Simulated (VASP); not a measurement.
# ScAl3N4 (Cm) in VASP: further runs

ScAl3N4 is run at these levels: PBE; tasks: single point.

Program: VASP 6.6.1. These are calculated values, not measurements. Logs are shortened: lines on timing, memory, paths and dates and some standing lists are left out, and cuts for length are marked.

### Step 1. The cell of the first run

It takes space group Cm (No. 8, monoclinic). Conventional cell: a = 11.640 Å, b = 3.227 Å, c = 5.630 Å, α = 90.00°, β = 118.92°, γ = 90.00°. Sc (site symmetry m) has 4 N at 2.02 to 2.09 Å within 2.7 Å. Within 2.5 Å of Al (site symmetry m) lie 4 N at 1.87 to 1.97 Å. Al (site symmetry m) has 4 N at 1.89 to 1.96 Å within 2.5 Å. Within 2.5 Å of Al (site symmetry m) lie 4 N at 1.92 to 1.98 Å. N (site symmetry m) has 3 Al at 1.93 Å and 1 Sc at 2.09 Å within 2.6 Å. N (site symmetry m) has 4 Al at 1.96 to 1.98 Å within 2.6 Å. N (site symmetry m) has 2 Al at 1.87 to 1.89 Å and 2 Sc at 2.02 Å within 2.5 Å. Within 2.5 Å of N (site symmetry m) lie 3 Al at 1.91 to 1.92 Å and 1 Sc at 2.07 Å.

### Step 2. Single point, PBE

INCAR reads:

```
ALGO = Normal
EDIFF = 1E-6
ENCUT = 600
GGA = PE
GGA_COMPAT = False
ISIF = 2
ISMEAR = 0
LASPH = True
LCHARG = True
LELF = True
LREAL = False
LVHAR = True
LWAVE = False
NBANDS = 30
NELM = 120
PREC = Accurate
SIGMA = 0.1
```

KPOINTS reads:

```
k-points
0
Gamma
  6 6 6
```

POSCAR reads:

```
ScAl3N4
1.0
   -3.2266290545      0.0000000000      0.0000000000
    0.0000000000      5.6297354136      0.0002492410
    1.6133145272     -2.8150937960     -5.0941099823
Sc Al N
1 3 4
Direct
    0.0048335653      0.3350692566      0.0096671306
    0.5003292777      0.8367787367      0.0006585553
    0.7533407434      0.4167431214      0.5066814868
    0.2456675251      0.9163638920      0.4913350502
    0.8000395580      0.1306179512      0.6000791160
    0.3064911527      0.6432953631      0.6129823054
    0.5678856317      0.2140788970      0.1357712634
    0.0574125461      0.7430527821      0.1148250922
```

Potentials or basis: VASP PAW PBE potentials, release 64 (Sc_sv, Al, N).

Started as:

```sh
cat potpaw_PBE.64/Sc_sv/POTCAR potpaw_PBE.64/Al/POTCAR potpaw_PBE.64/N/POTCAR > POTCAR
mpirun -np 1 vasp_std > vasp.out
```

OUTCAR:

```text
EDIFF = 1E-6
   ENCUT = 600
   GGA = PE
   ISIF = 2
   ISMEAR = 0
   LASPH = True
   LREAL = False
   NELM = 120
   PREC = Accurate

 ion  position               nearest neighbor table
   1  0.005  0.335  0.010-   7 2.02   7 2.02   8 2.07   5 2.09   4 3.11   3 3.15   3 3.15   3 3.18
                             2 3.21   2 3.21   4 3.22   4 3.22   2 3.28   2 3.28
   2  0.500  0.837  0.001-   7 1.87   8 1.91   8 1.91   6 1.97   4 3.12   4 3.12   3 3.14   3 3.14
                             3 3.17   4 3.21   1 3.21   1 3.21   1 3.28   1 3.28
   3  0.753  0.417  0.507-   7 1.89   5 1.93   6 1.96   6 1.96   2 3.14   2 3.14   1 3.15   1 3.15
                             2 3.17   1 3.18   4 3.21   4 3.21   4 3.28   4 3.28
   4  0.246  0.916  0.491-   8 1.92   5 1.93   5 1.93   6 1.98   1 3.11   2 3.12   2 3.12   2 3.21
                             3 3.21   3 3.21   1 3.22   1 3.22   3 3.28   3 3.28
   5  0.800  0.131  0.600-   4 1.93   4 1.93   3 1.93   1 2.09
   6  0.306  0.643  0.613-   3 1.96   3 1.96   2 1.97   4 1.98
   7  0.568  0.214  0.136-   2 1.87   3 1.89   1 2.02   1 2.02
   8  0.057  0.743  0.115-   2 1.91   2 1.91   4 1.92   1 2.07

  LATTYP: Found a base centered monoclinic cell.
 ALAT       =    11.6395231324
 B/A-ratio  =     0.2772131657
 C/A-ratio  =     0.4836740608
 COS(beta)  =    -0.4835964612

  Lattice vectors:

 A1 = (  -1.6133145272,  -2.8146416176,   5.0938607413)
 A2 = (   1.6133145273,  -2.8146416176,   5.0938607413)
 A3 = (   0.0000000000,   5.6297354136,   0.0002492410)

Analysis of symmetry for initial positions (statically):
=====================================================================
 Subroutine PRICEL returns:
 Original cell was already a primitive cell.

 Routine SETGRP: Setting up the symmetry group for a
 base centered monoclinic supercell.

 Subroutine GETGRP returns: Found  2 space group operations
 (whereof  2 operations were pure point group operations)
 out of a pool of  4 trial point group operations.

The static configuration has the point symmetry C_1h.

Analysis of symmetry for dynamics (positions and initial velocities):
=====================================================================
 Subroutine PRICEL returns:
 Original cell was already a primitive cell.

 Routine SETGRP: Setting up the symmetry group for a
 base centered monoclinic supercell.

 Subroutine GETGRP returns: Found  2 space group operations
 (whereof  2 operations were pure point group operations)
 out of a pool of  4 trial point group operations.

The dynamic configuration has the point symmetry C_1h.

 Subroutine INISYM returns: Found  2 space group operations
 (whereof  2 operations are pure point group operations),
 and found     1 'primitive' translations

----------------------------------------------------------------------------------------

                                     Primitive cell

  volume of cell :      92.5326

  direct lattice vectors                    reciprocal lattice vectors
    -3.226629055  0.000000000  0.000000000    -0.309920968  0.000004346 -0.098154974
     0.000000000  5.629735414  0.000249241     0.000000000  0.177632587 -0.098162858
     1.613314527 -2.815093796 -5.094109982     0.000000000  0.000008691 -0.196309948

  length of vectors
     3.226629055  5.629735419  6.039660036     0.325092918  0.202951429  0.196309948

  position of ions in fractional coordinates (direct lattice)
     0.004833565  0.335069257  0.009667131
     0.500329278  0.836778737  0.000658555
     0.753340743  0.416743121  0.506681487
     0.245667525  0.916363892  0.491335050
     0.800039558  0.130617951  0.600079116
     0.306491153  0.643295363  0.612982305
     0.567885632  0.214078897  0.135771263
     0.057412546  0.743052782  0.114825092

  ion indices of the primitive-cell ions
   primitive index   ion index
                 1           1
                 2           2
                 3           3
                 4           4
                 5           5
                 6           6
                 7           7
                 8           8

----------------------------------------------------------------------------------------

 KPOINTS: k-points

Automatic generation of k-mesh.
 Grid dimensions read from file:
 generate k-points for:    6    6    6

 Generating k-lattice:

  Cartesian coordinates                     Fractional coordinates (reciprocal lattice)
    -0.051653495  0.000000724 -0.016359162     0.166666667 -0.000000000  0.000000000
     0.000000000  0.029605431 -0.016360476     0.000000000  0.166666667  0.000000000
     0.000000000  0.000001449 -0.032718325     0.000000000  0.000000000  0.166666667

  Length of vectors
     0.054182153  0.033825238  0.032718325

  Shift w.r.t. Gamma in fractional coordinates (k-lattice)
     0.000000000  0.000000000  0.000000000

 Subroutine IBZKPT returns following result:
 ===========================================

 Found     68 irreducible k-points:

 Following reciprocal coordinates:
            Coordinates               Weight
  0.000000  0.000000  0.000000      1.000000
  0.166667  0.000000  0.000000      4.000000
  0.333333  0.000000  0.000000      4.000000
  0.500000  0.000000 -0.000000      2.000000
  0.000000  0.166667  0.000000      2.000000
  0.166667  0.166667  0.000000      4.000000
[... 16 lines left out ...]
  0.333333  0.000000  0.166667      4.000000
  0.500000  0.000000  0.166667      4.000000
 [... further k-points ...]
   k-points           NKPTS =     68   k-points in BZ     NKDIM =     68   number of bands    NBANDS=     30
   number of dos      NEDOS =    301   number of ions     NIONS =      8
   total plane-waves  NPLWV =  64512
   dimension x,y,z NGX =    28 NGY =   48 NGZ =   48
   dimension x,y,z NGXF=    56 NGYF=   96 NGZF=   96
   ions per type =               1   3   4
   NGX,Y,Z   is equivalent  to a cutoff of  14.43, 14.17, 13.21 a.u.
   NGXF,Y,Z  is equivalent  to a cutoff of  28.85, 28.35, 26.42 a.u.
 SYSTEM =  unknown system
   PREC   = accura    normal or accurate (medium, high low for compatibility)
   ISTART =      0    job   : 0-new  1-cont  2-samecut
   ICHARG =      2    charge: 1-file 2-atom 10-const
   ISPIN  =      1    spin polarized calculation?
   LNONCOLLINEAR =      F non collinear calculations
   LSORBIT =      F    spin-orbit coupling
   LASPH  =      T    aspherical Exc in radial PAW
   ENCUT  =  600.0 eV  44.10 Ry    6.64 a.u.   6.44 11.24 12.06*2*pi/ulx,y,z
   NELM   =    120;   NELMIN=  2; NELMDL= -5     # of ELM steps
   EDIFF  = 0.1E-05   stopping-criterion for ELM
   LREAL  =      F    real-space projection
   EDIFFG = 0.1E-04   stopping-criterion for IOM
   NSW    =      0    number of steps for IOM
   IBRION =     -1    ionic relax: 0-MD 1-quasi-New 2-CG
   NFREE  =      0    steps in history (QN), initial steepest desc. (CG)
   ISIF   =      2    stress and relaxation
   ISYM   =      2    0-nonsym 1-usesym 2-fastsym
   POTIM  = 0.5000    time-step for ionic-motion
   TEBEG  =    0.0;   TEEND  =   0.0 temperature during run
   PSTRESS=    0.0 pullay stress
   NELECT =      40.0000    total number of electrons
   NUPDOWN=      -1.0000    fix difference up-down
   EMIN   =  10.00;   EMAX   =-10.00  energy-range for DOS
   EFERMI =   0.00;   METHOD = LEGACY
   ISMEAR =     0;   SIGMA  =   0.10  broadening in eV -4-tet -1-fermi 0-gaus
   EFERMI_NEDOS =   21; number of points for ismear=-14 and -15
   IALGO  =     38    algorithm
   IMIX   =      4    mixing-type and parameters
     AMIX     =   0.40;   BMIX     =  1.00
     AMIX_MAG =   1.60;   BMIX_MAG =  1.00
  volume/ion in A,a.u.               =      11.57        78.06
  Fermi-wavevector in a.u.,A,eV,Ry     =   1.237836  2.339172 20.847377  1.532239
  Thomas-Fermi vector in A             =   2.372387
   LORBIT       =      0    0 simple, 1 ext, 2 COOP (PROOUT), +10 PAW based schemes
   GGA     = PE    functional components
   LHFCALC =     F    Hartree Fock is set to
   AEXX    =    0.0000 exact exchange contribution
   IVDW    =     0    specifies the selected vdW correction
   LEPSILON=     F    determine dielectric tensor
   LRPA    =     F    only Hartree local field effects (RPA)
 non-spin polarized calculation
 Gauss-broadening in eV      SIGMA  =   0.10
  energy-cutoff  :      600.00
  volume of cell :       92.53
 maximum number of plane-waves:      3118
 NGX is ok and might be reduce to    28

 number of electron      40.0000002 magnetization

 Free energy of the ion-electron system (eV)
  ---------------------------------------------------
  ext. energy  EPLUGINS =         0.00000000
  ---------------------------------------------------
  free energy    TOTEN  =       -61.94118703 eV

  energy without entropy =      -61.94118703  energy(sigma->0) =      -61.94118703

 E-fermi :   5.4423     XC(G=0): -10.7294

 val. band max:        4.8963083750   @ k =   0.5000   0.5000   0.1667
 cond. band min:       8.4876638761   @ k =   0.0000   0.0000   0.0000
 fundamental gap:      3.5913555010
 Fermi energy:         5.4423388711

 k-point     1 :       0.0000    0.0000    0.0000
  band No.  band energies     occupation
      1     -41.7592      2.00000
      2     -20.5667      2.00000
      3     -20.5526      2.00000
      4     -20.3943      2.00000
      5      -9.3691      2.00000
      6      -7.6056      2.00000
[... 22 lines left out ...]
     29      13.7801      0.00000
     30      14.8444      0.00000

 k-point     2 :       0.1667    0.0000    0.0000
  band No.  band energies     occupation
      1     -41.7516      2.00000
      2     -20.5587      2.00000
      3     -20.5524      2.00000
      4     -20.4735      2.00000
      5      -9.1129      2.00000
      6      -7.5619      2.00000
[... 718 lines left out ...]
 k-point    24 :       0.5000    0.0000    0.1667
  band No.  band energies     occupation
      1     -41.7288      2.00000
      2     -20.7741      2.00000
      3     -20.5315      2.00000
      4     -20.4810      2.00000
      5      -7.8008      2.00000
      6      -7.5192      2.00000
[... 22 lines left out ...]
     29      13.5512      0.00000
     30      14.1496      0.00000

 [... further k-points ...]

------------------------ aborting loop because EDIFF is reached ----------------------------------------

  FORCE on cell =-STRESS in cart. coord.  units (eV):
  Direction    XX          YY          ZZ          XY          YZ          ZX
  --------------------------------------------------------------------------------------
  -------------------------------------------------------------------------------------
  Total       -0.0261597      0.0219398      0.0944535      0.0000000      0.0063073      0.0000000
  in kB       -0.4529488      0.3798811      1.6354373      0.0000000      0.1092090      0.0000000
  external PRESSURE =       0.5207899 kB  Pullay stress =       0.0000000 kB

 VOLUME and BASIS-vectors are now :
 -----------------------------------------------------------------------------
  energy-cutoff  :      600.00
  volume of cell :       92.53
      direct lattice vectors                 reciprocal lattice vectors
    -3.226629055  0.000000000  0.000000000    -0.309920968  0.000004346 -0.098154974
     0.000000000  5.629735414  0.000249241     0.000000000  0.177632587 -0.098162858
     1.613314527 -2.815093796 -5.094109982     0.000000000  0.000008691 -0.196309948

 POSITION                                       TOTAL-FORCE (eV/Angst)
 -----------------------------------------------------------------------------------
     -0.00000      1.85914     -0.04916         0.000000     -0.001211      0.006735
     -1.61331      4.70899     -0.00315         0.000000      0.008378      0.004529
     -1.61331      0.91980     -2.58099         0.000000     -0.000628      0.000337
     -0.00000      3.77573     -2.50269        -0.000000      0.003575     -0.002085
     -1.61331     -0.95393     -3.05684         0.000000     -0.001860      0.051353
     -0.00000      1.89598     -3.12244        -0.000000     -0.002976     -0.008874
     -1.61331      0.82300     -0.69158        -0.000000     -0.067699     -0.034585
     -0.00000      3.85995     -0.58475        -0.000000      0.062420     -0.017410
 -----------------------------------------------------------------------------------
    total drift:                                0.000009     -0.000747     -0.000512

  FREE ENERGIE OF THE ION-ELECTRON SYSTEM (eV)
  ---------------------------------------------------
  free  energy   TOTEN  =       -61.9411870313 eV

  energy  without entropy=      -61.9411870313  energy(sigma->0) =      -61.94118703
```

Wall time 4.7 min (1 thread of Oxide Virtual Turin-like, shared host); peak memory 0.35 GiB.

What came out:

```yaml
Free_energy: -61.9412 eV
Pressure: 0.1 GPa
Largest_force: 0.076 eV/Å
Band_gap_on_the_k_mesh: 3.59 eV (least direct gap 3.70 eV)
```

Forces on the atoms (eV/Å):
```
Sc   0.000 -0.001  0.007
Al   0.000  0.008  0.005
Al   0.000 -0.001  0.000
Al   0.000  0.004 -0.002
N    0.000 -0.002  0.051
N    0.000 -0.003 -0.009
N    0.000 -0.068 -0.035
N    0.000  0.062 -0.017
```

A k mesh can miss the band edges.

### Step 3. Single point, PBE

INCAR reads:

```
PREC = Accurate
ENCUT = 600
EDIFF = 1E-6
ISMEAR = 0
SIGMA = 0.02
LREAL = F
LASPH = T
NELM = 120
ALGO = Normal
ISIF = 2
LWAVE = F
LCHARG = T
GGA = PE
LELF = T
LVHAR = T
NBANDS = 30
GGA_COMPAT = F
```

KPOINTS reads:

```
Automatic mesh
0
Gamma
  8 8 8
```

POSCAR reads:

```
ScAl3N4
1.0
   -3.2258116433      0.0000000000      0.0000000000
    0.0000000000      5.6293135035      0.0001898360
    1.6129058216     -2.8148289061     -5.0978329275
Sc Al N
1 3 4
Direct
    0.0047800491      0.3349372100      0.0095600982
    0.5002747135      0.8367862600      0.0005494269
    0.7532901440      0.4166643148      0.5065802879
    0.2456363821      0.9163594339      0.4912727642
    0.8000767279      0.1306712968      0.6001534558
    0.3065379957      0.6433388077      0.6130759915
    0.5679241553      0.2140858907      0.1358483107
    0.0574798324      0.7431567862      0.1149596647
```

Potentials or basis: VASP PAW PBE potentials, release 64 (Sc_sv, Al, N).

Started as:

```sh
cat potpaw_PBE.64/Sc_sv/POTCAR potpaw_PBE.64/Al/POTCAR potpaw_PBE.64/N/POTCAR > POTCAR
mpirun -np 1 vasp_std > vasp.out
```

Wall time 10 min (1 thread of Oxide Virtual Turin-like, shared host); peak memory 0.54 GiB.

The run converged. Its results:

```
Free energy            : -61.9419 eV
Pressure               : 0.0 GPa
Largest force          : 0.075 eV/Å
Band gap on the k mesh : 3.59 eV (least direct gap 3.71 eV)
```

Forces in eV/Å, atoms in the order of the input:
```
Sc   0.000  0.016  0.011
Al   0.000 -0.003  0.002
Al   0.000  0.000 -0.001
Al   0.000  0.001  0.002
N    0.000 -0.001  0.049
N    0.000 -0.001 -0.008
N    0.000 -0.064 -0.039
N    0.000  0.053 -0.015
```

Levels at points of the mesh, in eV from the valence-band top:
| k point | band 17 | band 18 | band 19 | band 20 | band 21 | band 22 | band 23 | band 24 |
| --- | --- | --- | --- | --- | --- | --- | --- | --- |
| (0.00, 0.00, 0.00) | -0.58 | -0.47 | -0.38 | -0.12 | 3.59 | 4.48 | 4.85 | 5.05 |
| (0.50, 0.00, 0.00) | -1.27 | -0.87 | -0.35 | -0.20 | 4.38 | 4.69 | 5.06 | 5.92 |
| (0.00, 0.50, 0.00) | -0.70 | -0.63 | -0.33 | -0.24 | 4.55 | 5.41 | 5.60 | 5.73 |
| (0.50, 0.50, 0.00) | -1.42 | -0.91 | -0.24 | -0.01 | 4.24 | 4.45 | 4.93 | 5.22 |
| (0.00, 0.00, 0.50) | -0.76 | -0.66 | -0.43 | -0.34 | 4.39 | 4.65 | 5.45 | 5.54 |
| (0.00, 0.50, 0.50) | -0.98 | -0.87 | -0.12 | -0.02 | 4.70 | 5.14 | 5.54 | 5.72 |
